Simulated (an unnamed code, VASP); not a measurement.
**One calculation of Mo, two programs**

```xyz
1
Lattice="-1.5802 1.5802 1.5802 1.5802 -1.5802 1.5802 1.5802 1.5802 -1.5802" Properties=species:S:1:pos:R:3 pbc="T T T"
Mo    0.0000    0.0000    0.0000
```

Alike in both runs: functional PBE; k mesh 18 × 18 × 18; occupations gaussian, width 0.1 eV; no spin polarisation.

The unnamed code relaxed the structure, and its values are those at the end. VASP's run is a single point on that final structure, the one shown.

```csv
,VASP,unnamed code
version,VASP 6.6.1,unnamed code
potentials or method,"VASP PAW PBE potentials, release 64 (Mo_sv)","scalar-relativistic, plane waves, PAW"
plane-wave cutoff (eV),500,420
valence electrons in the cell,14,14
```

The unnamed code gave:

| Property | Result |
| --- | --- |
| gap on the k mesh at the Fermi level (eV) | none |
| pressure (GPa) | 0.0 |

**Question.** Which values does VASP return?

**Answer.** gap on the k mesh at the Fermi level (eV): none; pressure (GPa): 0.5.

A gap of «none» marks a metal or a gap that the smearing closes.

Run times:

- unnamed code: 3.2 s of wall time on 2 threads of an AMD EPYC 7R13 (Zen 3), started by `dft run input.yaml --threads 2 --pin off --max-ram 22528MiB --backend cpu --events-out ev --progress --plain --runs-dir out`.

Each time is that of a single run on a host shared with other jobs, which can slow it. The unnamed code's time covers its whole relaxation, of 4 steps. The unnamed code was a development build. These times show the scale of the cost.
